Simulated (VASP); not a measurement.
Ho: single point with PBEsol

The system is Ho.

```
Ho
1.0
     0.00000    2.49425    2.49425
     2.49425    0.00000    2.49425
     2.49425    2.49425    0.00000
Ho
1
Direct
  0.00000 0.00000 0.00000
```

This isn't the form of Ho at room conditions, which is hcp.

```json
{"Program": "VASP 6.6.1", "Task": "single point", "Functional": "PBEsol", "Potentials or basis": "VASP PAW PBE potentials, release 64 (Ho)", "Cutoff": "520 eV", "k mesh": "13 × 13 × 13", "Occupations": "fermi-dirac, width 0.03 eV", "Spin": "collinear spin, ferromagnetic start", "Starting moments": "[4.0] μB", "Dipole correction": "no", "k mesh for the DOS": "20 × 20 × 20", "Occupations for the DOS": "tetrahedron", "Further INCAR settings": "ALGO = Normal; EDIFF = 1e-06"}
```

```yaml
Net_moment: 3.56 μB per cell
Site_moments: Ho +3.45 μB
Valence_electrons_inside_the_program's_atomic_spheres: Ho 18.58
```

Levels at points of the mesh, in eV from the Fermi level:
Spin up:
```csv
k point,band 8,band 9,band 10,band 11,band 12,band 13,band 14,band 15,band 16
"(0.00, 0.00, 0.00)",-2.91,-2.33,-2.23,-2.23,-2.23,2.31,2.31,2.31,4.80
"(0.50, 0.00, 0.00)",-2.30,-2.18,-2.13,-2.13,-2.13,1.06,2.12,2.12,6.60
"(0.50, 0.50, 0.00)",-2.19,-2.14,-2.14,-2.14,-1.76,-0.73,2.65,6.73,7.11
```
Spin down:
| k point | band 6 | band 7 | band 8 | band 9 | band 10 | band 11 | band 12 | band 13 |
| --- | --- | --- | --- | --- | --- | --- | --- | --- |
| (0.00, 0.00, 0.00) | -0.62 | -0.14 | -0.14 | -0.14 | 0.77 | 0.77 | 0.77 | 2.73 |
| (0.50, 0.00, 0.00) | -0.47 | -0.23 | -0.01 | -0.01 | 0.58 | 0.58 | 0.78 | 1.37 |
| (0.50, 0.50, 0.00) | -0.44 | -0.36 | -0.11 | -0.02 | -0.02 | 0.58 | 0.58 | 0.59 |

Wall time 5.9 min on 1 thread of Intel(R) Xeon(R) Platinum 8488C (Sapphire Rapids), on a shared host, peak memory 0.34 GiB.

Caveat: the magnetic or orbital state may not be the lowest; spin-orbit coupling is left out, which moves the levels of the heavy elements; semilocal functionals describe open f shells poorly, which spoils levels, moments and volumes. The state reached can hang on the start; a lower one may exist.
